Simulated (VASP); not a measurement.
Write the native input for VASP 6.6.1 that does the following.

- Task: single point
- Functional: r2SCAN
- Potentials or basis: VASP PAW PBE potentials, release 64 (Ti_sv, Pt)
- Cutoff: 520 eV
- k mesh: 9 × 9 × 9
- Occupations: fermi-dirac, width 0.1 eV
- Spin: no spin polarisation
- Dipole correction: no
- Further INCAR settings: ALGO = Normal; EDIFF = 1e-06; NBANDS = 56

Crystal: TiPt8.

```xyz
9
Lattice="-4.1222 4.1222 1.9275 4.1222 -4.1222 1.9275 4.1222 4.1222 -1.9275" Properties=species:S:1:pos:R:3 pbc="T T T"
Ti    0.0000    0.0000    0.0000
Pt    2.7858    2.7858    0.0000
Pt    1.3364   -1.3364    1.9275
Pt    1.3364    1.3364    1.9275
Pt   -1.3364    1.3364    1.9275
Pt    2.7148    0.0000    0.0000
Pt    0.0000    2.7148    0.0000
Pt    5.5296    0.0000    0.0000
Pt    0.0000    5.5296    0.0000
```

One way to write it, as run:

POSCAR

```
TiPt8
1.0
   -4.1221925500      4.1221925500      1.9274937700
    4.1221925500     -4.1221925500      1.9274937700
    4.1221925500      4.1221925500     -1.9274937700
Ti Pt
1 8
Direct
    0.0000000000      0.0000000000      0.0000000000
    0.3379042711      0.3379042711      0.6758085422
    0.3379042711      0.6620957289      0.0000000000
    0.6620957289      0.6620957289      0.3241914578
    0.6620957289      0.3379042711      0.0000000000
    0.0000000000      0.3292867695      0.3292867695
    0.3292867695      0.0000000000      0.3292867695
    0.0000000000      0.6707132305      0.6707132305
    0.6707132305      0.0000000000      0.6707132305
```

INCAR.step1

```
SYSTEM = TiPt8
  PREC = Accurate
  ENCUT = 520
  ISMEAR = -1
  SIGMA = 0.1
  LREAL = .False.
  LASPH = .True.
  NELM = 80
  NBANDS = 56
  GGA = PE
  ALGO = Normal
  EDIFF = 1E-4
  LWAVE = .True.
  LCHARG = .False.
```

INCAR.step2

```
SYSTEM = TiPt8
  PREC = Accurate
  ENCUT = 520
  EDIFF = 1E-6
  ISMEAR = -1
  SIGMA = 0.1
  LREAL = .False.
  LASPH = .True.
  NELM = 80
  ALGO = Normal
  ISIF = 2
  LWAVE = .False.
  LCHARG = .True.
  METAGGA = R2SCAN
  LMIXTAU = .True.
  LELF = .True.
  LVHAR = .True.
  NBANDS = 56
  ISTART = 1
```

KPOINTS

```
Automatic mesh
0
Gamma
  9 9 9
  0 0 0
```

Potentials or basis: VASP PAW PBE potentials, release 64 (Ti_sv, Pt).

Launch:

```bash
$ cat potpaw_PBE.64/Ti_sv/POTCAR potpaw_PBE.64/Pt/POTCAR > POTCAR
$ cp INCAR.step1 INCAR
$ mpirun -np 1 vasp_std > vasp.out
$ cp INCAR.step2 INCAR
$ mpirun -np 1 vasp_std > vasp.out
```

It gave:

* Pressure: 12.9 GPa
* Largest force: 0.015 eV/Å
* Band gap on the k mesh: zero (bands 46 and 47 overlap by 1.53 eV)

Caveat: the cell stands under pressure; the PAW data sets were made with another functional, which shifts forces and pressure a little; spin-orbit coupling is left out, which moves the levels of the heavy elements.

Run time: 86 min on 1 thread of Oxide Virtual Turin-like Processor, with other jobs on the host, peak memory 0.6 GiB.
